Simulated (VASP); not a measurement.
# ScHCl in VASP: further runs

Runs on ScHCl. Level: PBE+D3(BJ). Tasks: single point.

Everything below comes from runs of VASP 6.6.1. Logs are shortened: lines on timing, memory, paths and dates and some standing lists are left out, and cuts for length are marked.

## (1) The cell of the first run

The cell holds a slab with vacuum, 6 atoms: a = 3.495 Å, b = 3.495 Å, c = 23.744 Å, α = 90.00°, β = 90.00°, γ = 120.00°.

## (2) Single point, PBE+D3(BJ)

Input file INCAR:

```
ALGO     = Normal         # electronic algorithm
DIPOL    = 0.5 0.5 0.500
EDIFF    = 1E-6           # SCF threshold, eV
ENCUT    = 400            # plane-wave cutoff, eV
GGA      = PE             # functional
GGA_COMPAT= False        
IDIPOL   = 3            
ISIF     = 2              # what is computed and relaxed
ISMEAR   = 0              # smearing method
IVDW     = 12             # dispersion correction
LASPH    = True           # aspherical terms in the spheres
LCHARG   = True           # write CHGCAR
LDIPOL   = True         
LELF     = True           # ELF
LREAL    = False          # projectors in reciprocal space
LVACPOTAV= True         
LVHAR    = True         
LWAVE    = False          # write WAVECAR
NBANDS   = 28             # bands
NELM     = 120            # most SCF steps
NELMDL   = -8           
PREC     = Accurate       # precision mode
SIGMA    = 0.05           # smearing width, eV
```

Input file KPOINTS:

```
k-points
0
Gamma
  12 12 1
```

Input file POSCAR:

```
ScHCl
1.0
    3.4952533700      0.0000000000      0.0000000000
   -1.7476266800      3.0269782100      0.0000000000
    0.0000000000      0.0000000000     23.7437987343
Cl Sc H
2 2 2
Direct
    0.0000000000      0.0000000000      0.3790463397
    0.0000000000      0.0000000000      0.6209536603
    0.6666666700      0.3333333300      0.4471626099
    0.3333333300      0.6666666700      0.5528373901
    0.3333333300      0.6666666700      0.4685398699
    0.6666666700      0.3333333300      0.5314601301
```

Potentials or basis: VASP PAW PBE potentials, release 64 (Cl, Sc_sv, H).

On the command line:

```console
$ cat potpaw_PBE.64/Cl/POTCAR potpaw_PBE.64/Sc_sv/POTCAR potpaw_PBE.64/H/POTCAR > POTCAR
$ mpirun -np 1 vasp_std > vasp.out
```

OUTCAR:

```text
EDIFF = 1E-6
   ENCUT = 400
   GGA = PE
   ISIF = 2
   ISMEAR = 0
   IVDW = 12
   LASPH = True
   LREAL = False
   NELM = 120
   NELMDL = -8
   PREC = Accurate
 IVDW          = 12

 ion  position               nearest neighbor table
   1  0.000  0.000  0.379-   3 2.59   3 2.59   3 2.59
   2  0.000  0.000  0.621-   4 2.59   4 2.59   4 2.59
   3  0.667  0.333  0.447-   6 2.00   5 2.08   5 2.08   5 2.08   1 2.59   1 2.59   1 2.59   4 3.22
                             4 3.22   4 3.22
   4  0.333  0.667  0.553-   5 2.00   6 2.08   6 2.08   6 2.08   2 2.59   2 2.59   2 2.59   3 3.22
                             3 3.22   3 3.22
   5  0.333  0.667  0.469-   4 2.00   3 2.08   3 2.08   3 2.08
   6  0.667  0.333  0.531-   3 2.00   4 2.08   4 2.08   4 2.08

  LATTYP: Found a hexagonal cell.
 ALAT       =     3.4952533700
 C/A-ratio  =     6.7931552368

  Lattice vectors:

 A1 = (   3.4952533700,   0.0000000000,   0.0000000000)
 A2 = (  -1.7476266800,   3.0269782100,   0.0000000000)
 A3 = (   0.0000000000,   0.0000000000,  23.7437987343)

Analysis of symmetry for initial positions (statically):
=====================================================================
 Subroutine PRICEL returns:
 Original cell was already a primitive cell.

 Routine SETGRP: Setting up the symmetry group for a
 hexagonal supercell.

 Subroutine GETGRP returns: Found 12 space group operations
 (whereof 12 operations were pure point group operations)
 out of a pool of 24 trial point group operations.

The static configuration has the point symmetry D_3d.

Analysis of symmetry for dynamics (positions and initial velocities):
=====================================================================
 Subroutine PRICEL returns:
 Original cell was already a primitive cell.

 Routine SETGRP: Setting up the symmetry group for a
 hexagonal supercell.

 Subroutine GETGRP returns: Found 12 space group operations
 (whereof 12 operations were pure point group operations)
 out of a pool of 24 trial point group operations.

The dynamic configuration has the point symmetry D_3d.

 Subroutine INISYM returns: Found 12 space group operations
 (whereof 12 operations are pure point group operations),
 and found     1 'primitive' translations

----------------------------------------------------------------------------------------

                                     Primitive cell

  volume of cell :     251.2107

  direct lattice vectors                    reciprocal lattice vectors
     3.495253370  0.000000000  0.000000000     0.286102292  0.165181235  0.000000000
    -1.747626680  3.026978210  0.000000000     0.000000000  0.330362471  0.000000000
     0.000000000  0.000000000 23.743798734     0.000000000  0.000000000  0.042116260

  length of vectors
     3.495253370  3.495253367 23.743798734     0.330362470  0.330362471  0.042116260

  position of ions in fractional coordinates (direct lattice)
     0.000000000  0.000000000  0.379046340
     0.000000000  0.000000000  0.620953660
     0.666666670  0.333333330  0.447162610
     0.333333330  0.666666670  0.552837390
     0.333333330  0.666666670  0.468539870
     0.666666670  0.333333330  0.531460130

  ion indices of the primitive-cell ions
   primitive index   ion index
                 1           1
                 2           2
                 3           3
                 4           4
                 5           5
                 6           6

----------------------------------------------------------------------------------------

 KPOINTS: k-points

Automatic generation of k-mesh.
 Grid dimensions read from file:
 generate k-points for:   12   12    1

 Generating k-lattice:

  Cartesian coordinates                     Fractional coordinates (reciprocal lattice)
     0.023841858  0.013765103  0.000000000     0.083333333  0.000000000  0.000000000
     0.000000000  0.027530206  0.000000000     0.000000000  0.083333333  0.000000000
     0.000000000  0.000000000  0.042116260     0.000000000  0.000000000  1.000000000

  Length of vectors
     0.027530206  0.027530206  0.042116260

  Shift w.r.t. Gamma in fractional coordinates (k-lattice)
     0.000000000  0.000000000  0.000000000

 Subroutine IBZKPT returns following result:
 ===========================================

 Found     19 irreducible k-points:

 Following reciprocal coordinates:
            Coordinates               Weight
  0.000000  0.000000  0.000000      1.000000
  0.083333  0.000000  0.000000      6.000000
  0.166667 -0.000000  0.000000      6.000000
  0.250000 -0.000000  0.000000      6.000000
  0.333333  0.000000  0.000000      6.000000
  0.416667 -0.000000  0.000000      6.000000
[... 11 lines left out ...]
  0.333333  0.250000  0.000000     12.000000
  0.333333  0.333333  0.000000      2.000000
   k-points           NKPTS =     19   k-points in BZ     NKDIM =     19   number of bands    NBANDS=     28
   number of dos      NEDOS =    301   number of ions     NIONS =      6
   total plane-waves  NPLWV =  92160
   dimension x,y,z NGX =    24 NGY =   24 NGZ =  160
   dimension x,y,z NGXF=    48 NGYF=   48 NGZF=  320
   ions per type =               2   2   2
   NGX,Y,Z   is equivalent  to a cutoff of  11.42, 11.42, 11.20 a.u.
   NGXF,Y,Z  is equivalent  to a cutoff of  22.83, 22.83, 22.41 a.u.
 SYSTEM =  unknown system
   PREC   = accura    normal or accurate (medium, high low for compatibility)
   ISTART =      0    job   : 0-new  1-cont  2-samecut
   ICHARG =      2    charge: 1-file 2-atom 10-const
   ISPIN  =      1    spin polarized calculation?
   LNONCOLLINEAR =      F non collinear calculations
   LSORBIT =      F    spin-orbit coupling
   LASPH  =      T    aspherical Exc in radial PAW
   ENCUT  =  400.0 eV  29.40 Ry    5.42 a.u.   5.70  5.70 38.72*2*pi/ulx,y,z
   NELM   =    120;   NELMIN=  2; NELMDL= -8     # of ELM steps
   EDIFF  = 0.1E-05   stopping-criterion for ELM
   LREAL  =      F    real-space projection
   EDIFFG = 0.1E-04   stopping-criterion for IOM
   NSW    =      0    number of steps for IOM
   IBRION =     -1    ionic relax: 0-MD 1-quasi-New 2-CG
   NFREE  =      0    steps in history (QN), initial steepest desc. (CG)
   ISIF   =      2    stress and relaxation
   ISYM   =      2    0-nonsym 1-usesym 2-fastsym
   POTIM  = 0.5000    time-step for ionic-motion
   TEBEG  =    0.0;   TEEND  =   0.0 temperature during run
   PSTRESS=    0.0 pullay stress
   NELECT =      38.0000    total number of electrons
   NUPDOWN=      -1.0000    fix difference up-down
   EMIN   =  10.00;   EMAX   =-10.00  energy-range for DOS
   EFERMI =   0.00;   METHOD = LEGACY
   ISMEAR =     0;   SIGMA  =   0.05  broadening in eV -4-tet -1-fermi 0-gaus
   EFERMI_NEDOS =   21; number of points for ismear=-14 and -15
   IALGO  =     38    algorithm
   IMIX   =      4    mixing-type and parameters
     AMIX     =   0.40;   BMIX     =  1.00
     AMIX_MAG =   1.60;   BMIX_MAG =  1.00
  volume/ion in A,a.u.               =      41.87       282.54
  Fermi-wavevector in a.u.,A,eV,Ry     =   0.872281  1.648373 10.352332  0.760875
  Thomas-Fermi vector in A             =   1.991509
   LORBIT       =      0    0 simple, 1 ext, 2 COOP (PROOUT), +10 PAW based schemes
   GGA     = PE    functional components
   LHFCALC =     F    Hartree Fock is set to
   AEXX    =    0.0000 exact exchange contribution
   IVDW    =    12    specifies the selected vdW correction
   LEPSILON=     F    determine dielectric tensor
   LRPA    =     F    only Hartree local field effects (RPA)
 non-spin polarized calculation
 Gauss-broadening in eV      SIGMA  =   0.05
  energy-cutoff  :      400.00
  volume of cell :      251.21
 maximum number of plane-waves:      4586
 NGX is ok and might be reduce to    24
   NGX = 11   NGY = 11   NGZ = 77

 number of electron      38.0000007 magnetization

 dipolmoment           0.000000      0.000000     -0.000000 electrons x Angstroem

 Free energy of the ion-electron system (eV)
  ---------------------------------------------------
  ext. energy  EPLUGINS =         0.00000000
  ---------------------------------------------------
  free energy    TOTEN  =       -31.11436522 eV

  energy without entropy =      -31.11232077  energy(sigma->0) =      -31.11334299

 E-fermi :  -0.5083     XC(G=0):  -3.9470

 val. band max:       -0.5118079487   @ k =   0.4167  -0.0000   0.0000
 cond. band min:      -0.4652516997   @ k =   0.0833   0.0000   0.0000
 fundamental gap:      0.0465562490
 Fermi energy:        -0.5082571509

 k-point     1 :       0.0000    0.0000    0.0000
  band No.  band energies     occupation
      1     -51.0840      2.00000
      2     -51.0459      2.00000
      3     -29.8857      2.00000
      4     -29.6646      2.00000
      5     -29.6398      2.00000
      6     -29.6398      2.00000
[... 20 lines left out ...]
     27       1.7006      0.00000
     28       1.8791      0.00000

 k-point     2 :       0.0833    0.0000    0.0000
  band No.  band energies     occupation
      1     -51.0822      2.00000
      2     -51.0452      2.00000
      3     -29.8807      2.00000
      4     -29.6836      2.00000
      5     -29.6436      2.00000
      6     -29.6348      2.00000
[... 20 lines left out ...]
     27       1.7361      0.00000
     28       2.1249      0.00000

 k-point     3 :       0.1667   -0.0000    0.0000
  band No.  band energies     occupation
      1     -51.0770      2.00000
      2     -51.0434      2.00000
      3     -29.8678      2.00000
      4     -29.7238      2.00000
      5     -29.6537      2.00000
      6     -29.6478      2.00000
[... 20 lines left out ...]
     27       1.8236      0.00000
     28       2.6244      0.00000

 k-point     4 :       0.2500   -0.0000    0.0000
  band No.  band energies     occupation
      1     -51.0695      2.00000
      2     -51.0412      2.00000
      3     -29.8535      2.00000
      4     -29.7729      2.00000
      5     -29.6877      2.00000
      6     -29.6672      2.00000
[... 20 lines left out ...]
     27       1.9354      0.00000
     28       3.0364      0.00000

 k-point     5 :       0.3333    0.0000    0.0000
  band No.  band energies     occupation
      1     -51.0615      2.00000
      2     -51.0396      2.00000
      3     -29.8501      2.00000
      4     -29.8199      2.00000
      5     -29.7124      2.00000
      6     -29.6804      2.00000
[... 20 lines left out ...]
     27       2.2965      0.00000
     28       3.1857      0.00000

 k-point     6 :       0.4167   -0.0000    0.0000
  band No.  band energies     occupation
      1     -51.0548      2.00000
      2     -51.0392      2.00000
      3     -29.8606      2.00000
      4     -29.8537      2.00000
      5     -29.7101      2.00000
      6     -29.6899      2.00000
[... 308 lines left out ...]
      5     -29.7413      2.00000
      6     -29.6995      2.00000
[... 20 lines left out ...]
     27       2.9705      0.00000
     28       3.0202      0.00000

 k-point    17 :       0.2500    0.2500    0.0000
  band No.  band energies     occupation
      1     -51.0520      2.00000
      2     -51.0393      2.00000
      3     -29.8423      2.00000
      4     -29.8234      2.00000
      5     -29.7630      2.00000
      6     -29.6812      2.00000
[... 20 lines left out ...]
     27       2.7535      0.00000
     28       3.2383      0.00000

 k-point    18 :       0.3333    0.2500    0.0000
  band No.  band energies     occupation
      1     -51.0471      2.00000
      2     -51.0406      2.00000
      3     -29.8377      2.00000
      4     -29.8296      2.00000
      5     -29.7735      2.00000
      6     -29.7027      2.00000
[... 20 lines left out ...]
     27       2.8981      0.00000
     28       3.1200      0.00000

 k-point    19 :       0.3333    0.3333    0.0000
  band No.  band energies     occupation
      1     -51.0432      2.00000
      2     -51.0432      2.00000
      3     -29.8236      2.00000
      4     -29.8236      2.00000
      5     -29.7938      2.00000
      6     -29.7136      2.00000
[... 20 lines left out ...]
     27       2.9577      0.00000
     28       2.9577      0.00000

------------------------ aborting loop because EDIFF is reached ----------------------------------------

 Edisp (eV)   -1.19744

 E8    (eV) :    -0.5083

  FORCE on cell =-STRESS in cart. coord.  units (eV):
  Direction    XX          YY          ZZ          XY          YZ          ZX
  --------------------------------------------------------------------------------------
  -------------------------------------------------------------------------------------
  Total      -1.12032    -1.12032    -0.50799    -0.00000     0.00000    -0.00000
  in kB      -7.14520    -7.14520    -3.23987    -0.00000     0.00000    -0.00000
  external pressure =       -5.84 kB  Pullay stress =        0.00 kB

 VOLUME and BASIS-vectors are now :
 -----------------------------------------------------------------------------
  energy-cutoff  :      400.00
  volume of cell :      251.21
      direct lattice vectors                 reciprocal lattice vectors
     3.495253370  0.000000000  0.000000000     0.286102292  0.165181235  0.000000000
    -1.747626680  3.026978210  0.000000000     0.000000000  0.330362471  0.000000000
     0.000000000  0.000000000 23.743798734     0.000000000  0.000000000  0.042116260

 POSITION                                       TOTAL-FORCE (eV/Angst)
 -----------------------------------------------------------------------------------
      0.00000      0.00000      9.00000         0.000000      0.000000      0.067742
      0.00000      0.00000     14.74380         0.000000     -0.000000     -0.067742
      1.74763      1.00899     10.61734        -0.000000     -0.000000     -0.039669
     -0.00000      2.01799     13.12646         0.000000      0.000000      0.039669
     -0.00000      2.01799     11.12492         0.000000     -0.000000      0.017749
      1.74763      1.00899     12.61888         0.000000      0.000000     -0.017749
 -----------------------------------------------------------------------------------
    total drift:                               -0.000000     -0.000000      0.000000

  FREE ENERGIE OF THE ION-ELECTRON SYSTEM (eV)
  ---------------------------------------------------
  free  energy   TOTEN  =       -32.3118045163 eV

  energy  without entropy=      -32.3097600611  energy(sigma->0) =      -32.31078229

 vacuum level on the upper side and lower side of the slab         3.261         3.261
```

Run time: 2.6 min. Hardware: 1 thread of Intel Xeon (Emerald Rapids), shared host; peak memory 0.34 GiB.

What came out:

```yaml
Free_energy: -32.3118 eV
Largest_force: 0.068 eV/Å
Band_gap_on_the_k_mesh: zero (bands 19 and 20 overlap by 0.36 eV)
Dispersion_energy_per_atom: -0.200 eV
```

Forces in eV/Å, atoms in the order of the input:
```
Cl   0.000  0.000  0.068
Cl   0.000  0.000 -0.068
Sc   0.000  0.000 -0.040
Sc   0.000  0.000  0.040
H    0.000  0.000  0.018
H    0.000  0.000 -0.018
```

## (3) Single point, PBE+D3(BJ)

This run uses another cell than the first one.

Input file INCAR:

```
ALGO = Normal
DIPOL = 0.5 0.5 0.500
EDIFF = 1E-6
ENCUT = 400
GGA = PE
GGA_COMPAT = False
IDIPOL = 3
ISIF = 2
ISMEAR = 0
IVDW = 12
LASPH = True
LCHARG = False
LDIPOL = True
LREAL = False
LWAVE = False
NBANDS = 28
NELM = 120
NELMDL = -8
PREC = Accurate
SIGMA = 0.05
```

KPOINTS is that of step 2.

Input file POSCAR:

```
ScHCl
1.0
    3.4585248945     -0.0000000029      0.0000000000
   -1.7292624448      2.9951704197      0.0000000000
    0.0000000000      0.0000000000     23.7437987343
Cl Sc H
2 2 2
Direct
    0.0000000000      0.0000000000      0.3791835304
    0.0000000000      0.0000000000      0.6208164704
    0.6666666667      0.3333333333      0.4472181576
    0.3333333333      0.6666666667      0.5527818425
    0.3333333333      0.6666666667      0.4687771865
    0.6666666667      0.3333333333      0.5312228126
```

Potentials or basis: VASP PAW PBE potentials, release 64 (Cl, Sc_sv, H).

On the command line:

```console
$ cat potpaw_PBE.64/Cl/POTCAR potpaw_PBE.64/Sc_sv/POTCAR potpaw_PBE.64/H/POTCAR > POTCAR
$ mpirun -np 1 vasp_std > vasp.out
```

It took 98 s on 1 thread of Intel Xeon 8481C, shared host; peak memory 0.34 GiB.

Results (log left out):

* Free energy: -32.3208 eV
* Largest force: 0.045 eV/Å
* Band gap on the k mesh: zero (bands 19 and 20 overlap by 0.42 eV)
* Dispersion energy per atom: -0.204 eV

Forces in eV/Å, atoms in the order of the input:
```
Cl   0.000  0.000 -0.045
Cl   0.000  0.000  0.045
Sc   0.000  0.000 -0.014
Sc   0.000  0.000  0.014
H    0.000  0.000  0.011
H    0.000  0.000 -0.011
```

Levels at points of the mesh, in eV from the Fermi level:
| k point | band 17 | band 18 | band 19 | band 20 | band 21 | band 22 |
| --- | --- | --- | --- | --- | --- | --- |
| (0.00, 0.00, 0.00) | -4.59 | -4.14 | 0.35 | 0.35 | 0.48 | 0.77 |
| (0.50, 0.00, 0.00) | -5.11 | -5.09 | -1.73 | -0.08 | 0.83 | 2.26 |

The gap in the log of VASP goes by the Fermi energy; the results here count the filled bands.